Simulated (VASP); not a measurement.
# SnGe7 (Amm2) in VASP: a series of runs, part 2 of 2

VASP 6.6.1. Earlier steps stand in the parts before.

## Step 3: Relaxation of cell and atoms, PBEsol

The input, INCAR:

```
ALGO = Normal
EDIFF = 1E-6
EDIFFG = -0.005
ENCUT = 600
GGA = PS
IBRION = 2
ISIF = 3
ISMEAR = 0
LASPH = True
LCHARG = False
LREAL = Auto
LUSENCCL = False
LWAVE = False
NELM = 80
NSW = 100
PREC = Accurate
SIGMA = 0.01
```

The input, KPOINTS:

```
k-points
0
Gamma
  6 6 6
```

The input, POSCAR:

```
SnGe7
1.0
   -0.0033061179      5.7897972115      5.8015733121
    5.7897972115     -0.0033061179      5.8015733121
    5.7864910936      5.7864910936      0.0000000000
Ge Sn
14 2
Direct
    0.0007941108      0.0007941108     -0.0007941108
    0.0007941108      0.0007941108      0.4992058892
    0.0131589722      0.4954577965     -0.0043083844
    0.0131589722      0.4954577965      0.4956916156
    0.4954577965      0.0131589722     -0.0043083844
    0.4954577965      0.0131589722      0.4956916156
    0.4901685412      0.4901685412      0.0098314588
    0.4901685412      0.4901685412      0.5098314588
    0.1258020717      0.1258020717      0.1241979283
    0.1258020717      0.1258020717      0.6241979283
    0.1249552984      0.6248472775      0.1250987120
    0.1249552984      0.6248472775      0.6250987120
    0.6248472775      0.1249552984      0.1250987120
    0.6248472775      0.1249552984      0.6250987120
    0.6248159318      0.6248159318      0.1251840682
    0.6248159318      0.6248159318      0.6251840682
```

Potentials or basis: VASP PAW PBE potentials, release 64 (Ge_d, Sn_d).

Started as:

```bash
cat potpaw_PBE.64/Ge_d/POTCAR potpaw_PBE.64/Sn_d/POTCAR > POTCAR
mpirun -np 1 vasp_std > vasp.out
```

OUTCAR:

```text
EDIFF = 1E-6
   EDIFFG = -0.005
   ENCUT = 600
   GGA = PS
   IBRION = 2
   ISIF = 3
   ISMEAR = 0
   LASPH = True
   LREAL = Auto
   NELM = 80
   NSW = 100
   PREC = Accurate

 ion  position               nearest neighbor table
   1  0.001  0.001  0.999-   9 2.51  10 2.51  11 2.52  13 2.52
   2  0.001  0.001  0.499-   9 2.51  10 2.51  12 2.52  14 2.52
   3  0.013  0.495  0.996-   9 2.48  12 2.48  11 2.48  15 2.60
   4  0.013  0.495  0.496-  10 2.48  11 2.48  12 2.48  16 2.60
   5  0.495  0.013  0.996-   9 2.48  14 2.48  13 2.48  15 2.60
   6  0.495  0.013  0.496-  10 2.48  13 2.48  14 2.48  16 2.60
[... 8 lines left out ...]
  15  0.625  0.625  0.125-   7 2.57   8 2.57   3 2.60   5 2.60
  16  0.625  0.625  0.625-   7 2.57   8 2.57   4 2.60   6 2.60

  LATTYP: Found a body centered orthorhombic cell.
 ALAT       =     8.1833341831
 B/A-ratio  =     1.0011427021
 C/A-ratio  =     1.4178996439

  Lattice vectors:

 A1 = (  -5.7897972115,   0.0033061179,   5.8015733121)
 A2 = (   5.7897972115,  -0.0033061179,   5.8015733121)
 A3 = (  -0.0033061179,   5.7897972115,  -5.8015733121)

Analysis of symmetry for initial positions (statically):
=====================================================================
 Subroutine PRICEL returns following result:

  LATTYP: Found a base centered orthorhombic cell.
 ALAT       =     8.1926852967
 B/A-ratio  =     1.4162812563
 C/A-ratio  =     0.4994293011

  Lattice vectors:

 A1 = (  -2.8965516647,   2.8965516647,  -5.8015733121)
 A2 = (  -2.8965516647,   2.8965516647,   5.8015733121)
 A3 = (   2.8932455468,   2.8932455468,   0.0000000000)

   2 primitive cells build up your supercell.

 Routine SETGRP: Setting up the symmetry group for a
 body centered orthorhombic supercell.

 Subroutine GETGRP returns: Found  4 space group operations
 (whereof  4 operations were pure point group operations)
 out of a pool of  8 trial point group operations.

The static configuration has the point symmetry C_2v.

Analysis of symmetry for dynamics (positions and initial velocities):
=====================================================================
 Subroutine PRICEL returns following result:

  LATTYP: Found a base centered orthorhombic cell.
 ALAT       =     8.1926852967
 B/A-ratio  =     1.4162812563
 C/A-ratio  =     0.4994293011

  Lattice vectors:

 A1 = (  -2.8965516647,   2.8965516647,  -5.8015733121)
 A2 = (  -2.8965516647,   2.8965516647,   5.8015733121)
 A3 = (   2.8932455468,   2.8932455468,   0.0000000000)

   2 primitive cells build up your supercell.

 Routine SETGRP: Setting up the symmetry group for a
 body centered orthorhombic supercell.

 Subroutine GETGRP returns: Found  4 space group operations
 (whereof  4 operations were pure point group operations)
 out of a pool of  8 trial point group operations.

The dynamic configuration has the point symmetry C_2v.

 Subroutine INISYM returns: Found  4 space group operations
 (whereof  4 operations are pure point group operations),
 and found     2 'primitive' translations

----------------------------------------------------------------------------------------

                                     Primitive cell

  volume of cell :     194.4788
[... 94 lines left out ...]
   ICHARG =      2    charge: 1-file 2-atom 10-const
   ISPIN  =      1    spin polarized calculation?
   LNONCOLLINEAR =      F non collinear calculations
   LSORBIT =      F    spin-orbit coupling
   LASPH  =      T    aspherical Exc in radial PAW
   ENCUT  =  600.0 eV  44.10 Ry    6.64 a.u.  16.37 16.37 16.34*2*pi/ulx,y,z
   NELM   =     80;   NELMIN=  2; NELMDL= -5     # of ELM steps
   EDIFF  = 0.1E-05   stopping-criterion for ELM
   LREAL  =      T    real-space projection
   EDIFFG = -.5E-02   stopping-criterion for IOM
   NSW    =    100    number of steps for IOM
   IBRION =      2    ionic relax: 0-MD 1-quasi-New 2-CG
   NFREE  =      1    steps in history (QN), initial steepest desc. (CG)
   ISIF   =      3    stress and relaxation
   ISYM   =      2    0-nonsym 1-usesym 2-fastsym
   POTIM  = 0.5000    time-step for ionic-motion
   TEBEG  =    0.0;   TEEND  =   0.0 temperature during run
   PSTRESS=    0.0 pullay stress
   NELECT =     224.0000    total number of electrons
   NUPDOWN=      -1.0000    fix difference up-down
   EMIN   =  10.00;   EMAX   =-10.00  energy-range for DOS
   EFERMI =   0.00;   METHOD = LEGACY
   ISMEAR =     0;   SIGMA  =   0.01  broadening in eV -4-tet -1-fermi 0-gaus
   EFERMI_NEDOS =   21; number of points for ismear=-14 and -15
   IALGO  =     38    algorithm
   IMIX   =      4    mixing-type and parameters
     AMIX     =   0.40;   BMIX     =  1.00
     AMIX_MAG =   1.60;   BMIX_MAG =  1.00
  volume/ion in A,a.u.               =      24.31       164.05
  Fermi-wavevector in a.u.,A,eV,Ry     =   1.362041  2.573884 25.240911  1.855155
  Thomas-Fermi vector in A             =   2.488565
   LORBIT       =      0    0 simple, 1 ext, 2 COOP (PROOUT), +10 PAW based schemes
   GGA     = PS    functional components
   LHFCALC =     F    Hartree Fock is set to
   AEXX    =    0.0000 exact exchange contribution
   IVDW    =     0    specifies the selected vdW correction
   LEPSILON=     F    determine dielectric tensor
   LRPA    =     F    only Hartree local field effects (RPA)
 conjugate gradient relaxation of ions
 non-spin polarized calculation
 Gauss-broadening in eV      SIGMA  =   0.01
  energy-cutoff  :      600.00
  volume of cell :      388.96
 maximum number of plane-waves:     13010
 NGX is ok and might be reduce to    70
   NGX = 33   NGY = 33   NGZ = 33

--------------------------------------- Ionic step        1  -------------------------------------------

 number of electron     224.0000058 magnetization

 Free energy of the ion-electron system (eV)
  ---------------------------------------------------
  ext. energy  EPLUGINS =         0.00000000
  ---------------------------------------------------
  free energy    TOTEN  =       -77.06156727 eV

  energy without entropy =      -77.06138571  energy(sigma->0) =      -77.06147649

------------------------ aborting loop because EDIFF is reached ----------------------------------------

  FORCE on cell =-STRESS in cart. coord.  units (eV):
  Direction    XX          YY          ZZ          XY          YZ          ZX
  --------------------------------------------------------------------------------------
  -------------------------------------------------------------------------------------
  Total       -0.2211851     -0.2211851     -0.1819597      0.0664010      0.0000000      0.0000000
  in kB       -0.9110959     -0.9110959     -0.7495203      0.2735162      0.0000000      0.0000000
  external PRESSURE =      -0.8572374 kB  Pullay stress =       0.0000000 kB
[... 131 lines left out ...]
  FREE ENERGIE OF THE ION-ELECTRON SYSTEM (eV)
  ---------------------------------------------------
  free  energy   TOTEN  =       -77.0617620618 eV

  energy  without entropy=      -77.0615823715  energy(sigma->0) =      -77.06167222

[... ionic steps 4 to 8 ...]

--------------------------------------- Ionic step        9  -------------------------------------------

 number of electron     224.0000060 magnetization

------------------------ aborting loop because EDIFF is reached ----------------------------------------
[... 95 lines left out ...]
--------------------------------------- Ionic step       11  -------------------------------------------

 number of electron     224.0000061 magnetization

 Free energy of the ion-electron system (eV)
  ---------------------------------------------------
  ext. energy  EPLUGINS =         0.00000000
  ---------------------------------------------------
  free energy    TOTEN  =       -77.06177613 eV

  energy without entropy =      -77.06160161  energy(sigma->0) =      -77.06168887

 E-fermi :   4.8597     XC(G=0):  -9.9149

 val. band max:        4.8568627021   @ k =  -0.1667   0.1667   0.0000
 cond. band min:       4.8656373619   @ k =   0.1667   0.0000   0.0000
 fundamental gap:      0.0087746598
 Fermi energy:         4.8596586691

 k-point     1 :       0.0000    0.0000    0.0000
  band No.  band energies     occupation
      1     -19.9785      2.00000
      2     -19.9748      2.00000
      3     -19.9664      2.00000
      4     -19.9619      2.00000
      5     -19.9566      2.00000
      6     -19.9531      2.00000
[... 3037 lines left out ...]
    123       8.2996      0.00000
    124       8.4895      0.00000

 [... further k-points ...]

 [bands above 124 left out]

------------------------ aborting loop because EDIFF is reached ----------------------------------------

  FORCE on cell =-STRESS in cart. coord.  units (eV):
  Direction    XX          YY          ZZ          XY          YZ          ZX
  --------------------------------------------------------------------------------------
  -------------------------------------------------------------------------------------
  Total        0.0166442      0.0166442      0.0375670     -0.0334782      0.0000000      0.0000000
  in kB        0.0686286      0.0686286      0.1548995     -0.1380403      0.0000000      0.0000000
  external PRESSURE =       0.0973856 kB  Pullay stress =       0.0000000 kB
[... 31 lines left out ...]
  FREE ENERGIE OF THE ION-ELECTRON SYSTEM (eV)
  ---------------------------------------------------
  free  energy   TOTEN  =       -77.0617761339 eV

  energy  without entropy=      -77.0616016132  energy(sigma->0) =      -77.06168887

 reached required accuracy - stopping structural energy minimisation
```

It took 46 min on 1 × NVIDIA H100 80GB with 1 thread of Intel Xeon Platinum 8481C at 2.70GHz (Sapphire Rapids), shared host; peak memory 2.7 GiB.

Results:

```yaml
Free_energy: -77.0618 eV
Relaxed_volume: 24.29 Å³/atom
Relaxed_cell: a = 8.194 Å, b = 8.194 Å, c = 8.180 Å, α = 60.05°, β = 60.05°, γ = 59.96°
Space_group_after_relaxing_to_0.1_Å: Amm2 (No. 38)
Energy_gained_by_relaxing: 0.0 meV/atom
Ionic_steps: 11
Pressure_after_relaxing: 0.0 GPa
```

Forces in eV/Å, atoms in the order of the input:
```
Ge   0.000  0.000 -0.001
Ge   0.000  0.000 -0.001
Ge  -0.002  0.002  0.000
Ge  -0.002  0.002  0.000
Ge   0.002 -0.002  0.000
Ge   0.002 -0.002  0.000
Ge   0.000  0.000  0.000
Ge   0.000  0.000  0.000
Ge   0.000  0.000  0.001
Ge   0.000  0.000  0.001
Ge   0.001 -0.001  0.000
Ge   0.001 -0.001  0.000
Ge  -0.001  0.001  0.000
Ge  -0.001  0.001  0.000
Sn   0.000  0.000 -0.001
Sn   0.000  0.000 -0.001
```

The path:
```csv
step,energy change (eV),largest force (eV/Å),pressure (GPa),volume (Å³)
1,0.0000,0.0301,-0.09,388.96
2,-0.0002,0.0089,0.03,388.23
3,-0.0002,0.0092,0.05,388.46
4,-0.0002,0.0132,-0.01,388.58
5,-0.0002,0.0093,0.04,388.54
6,-0.0002,0.0122,-0.06,388.57
7,-0.0002,0.0103,0.01,388.55
8,-0.0002,0.0033,-0.05,388.59
9,-0.0002,0.0055,-0.04,388.59
10,-0.0002,0.0018,-0.04,388.58
11,-0.0002,0.0026,0.01,388.57
```

Final structure:
```cif
data_structure
_symmetry_space_group_name_H-M 'P 1'
_symmetry_Int_Tables_number 1
_cell_length_a 8.1939
_cell_length_b 8.1939
_cell_length_c 8.1804
_cell_angle_alpha 60.055
_cell_angle_beta 60.055
_cell_angle_gamma 59.961
_cell_volume 388.57
loop_
_atom_site_label
_atom_site_type_symbol
_atom_site_fract_x
_atom_site_fract_y
_atom_site_fract_z
_atom_site_occupancy
Ge1 Ge 0.00080 0.00080 0.99920 1
Ge2 Ge 0.00080 0.00080 0.49920 1
Ge3 Ge 0.01304 0.49547 0.99574 1
Ge4 Ge 0.01304 0.49547 0.49574 1
Ge5 Ge 0.49547 0.01304 0.99574 1
Ge6 Ge 0.49547 0.01304 0.49574 1
Ge7 Ge 0.49009 0.49009 0.00991 1
Ge8 Ge 0.49009 0.49009 0.50991 1
Ge9 Ge 0.12580 0.12580 0.12420 1
Ge10 Ge 0.12580 0.12580 0.62420 1
Ge11 Ge 0.12495 0.62489 0.12508 1
Ge12 Ge 0.12495 0.62489 0.62508 1
Ge13 Ge 0.62489 0.12495 0.12508 1
Ge14 Ge 0.62489 0.12495 0.62508 1
Sn1 Sn 0.62496 0.62496 0.12504 1
Sn2 Sn 0.62496 0.62496 0.62504 1
```

Levels at points of the mesh, in eV from the Fermi level:
| k point | band 109 | band 110 | band 111 | band 112 | band 113 | band 114 | band 115 | band 116 |
| --- | --- | --- | --- | --- | --- | --- | --- | --- |
| (0.00, 0.00, 0.00) | -1.08 | -0.62 | -0.18 | -0.15 | 0.06 | 0.08 | 0.16 | 0.16 |
| (0.50, 0.00, 0.00) | -1.01 | -0.99 | -0.63 | -0.50 | 0.16 | 0.73 | 1.13 | 1.14 |
| (0.50, 0.50, 0.00) | -1.61 | -1.60 | -1.21 | -1.02 | 0.89 | 0.98 | 1.56 | 1.58 |
| (0.00, 0.00, 0.50) | -0.77 | -0.77 | -0.77 | -0.77 | 0.42 | 0.42 | 1.26 | 1.26 |
| (0.50, 0.00, 0.50) | -1.42 | -1.42 | -1.28 | -1.28 | 0.93 | 0.93 | 1.74 | 1.74 |

Caveat: the PAW data sets were made with another functional, which shifts forces and pressure a little; spin-orbit coupling is left out, which moves the levels of the heavy elements.
